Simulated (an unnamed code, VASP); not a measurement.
## One calculation of TePt, two programs

```xyz
2
Lattice="3.5592 0.0000 0.0000 0.0000 3.5592 0.0000 0.0000 0.0000 3.5592" Properties=species:S:1:pos:R:3 pbc="T T T"
Pt    0.0000    0.0000    0.0000
Te    1.7796    1.7796    1.7796
```

Alike in both runs: task single point; functional PBE; k mesh 5 × 5 × 5; occupations gaussian, width 0.05 eV; collinear spin; Hubbard terms Pt d U = 8.0 eV.

```csv
,VASP,unnamed code
version,VASP 6.6.1,unnamed code
potentials or method,"VASP PAW PBE potentials, release 64 (Pt, Te), cutoff 500 eV","all-electron LAPW, scalar-relativistic"
```

VASP gave:

| Item | Value |
| --- | --- |
| gap on the k mesh at the Fermi level (eV) | none |
| pressure (GPa) | -12.5 |
| net moment per atom (μB) | 0.04 |
| size of the moment on the site where the two differ most (μB) | 0.06 |

Task: What did the unnamed code give for the same quantities?

Result: gap on the k mesh at the Fermi level (eV): none; pressure (GPa): -7.0; net moment per atom (μB): 0.00; size of the moment on the site where the two differ most (μB): 0.00.

Site moments also hang on the region over which each program counts them. The programs project onto different local orbitals, so the same U acts differently, and such runs can settle in different states. A gap of «none» marks a metal or a gap that the smearing closes. The unnamed code ran all-electron here, and VASP with PAW potentials.

Spin-orbit coupling is off throughout. Noted on the unnamed code's run: the k mesh is thin for a metal, which can move the energy by tens of meV per atom; U is the effective U less J, on atomic orbitals that reach past the spheres.

Cost of the runs:

|  | VASP | unnamed code |
| --- | --- | --- |
| wall time | not given | 21 s |
| run on | 1 core | 1 thread |
| processor | AMD EPYC 9R45 (Zen 5) | Arm Neoverse V2 |
| launch command | `mpirun -np 1 vasp_std > vasp.out` | `dft run input.yaml --threads 1 --pin off --max-ram 3072MiB --backend cpu --events-out ev --progress --plain --runs-dir out` |

Each time is that of a single run on a shared host, so it is rough. A run may also have computed things that aren't shown. The unnamed code was a development build. These times show the scale of the cost.
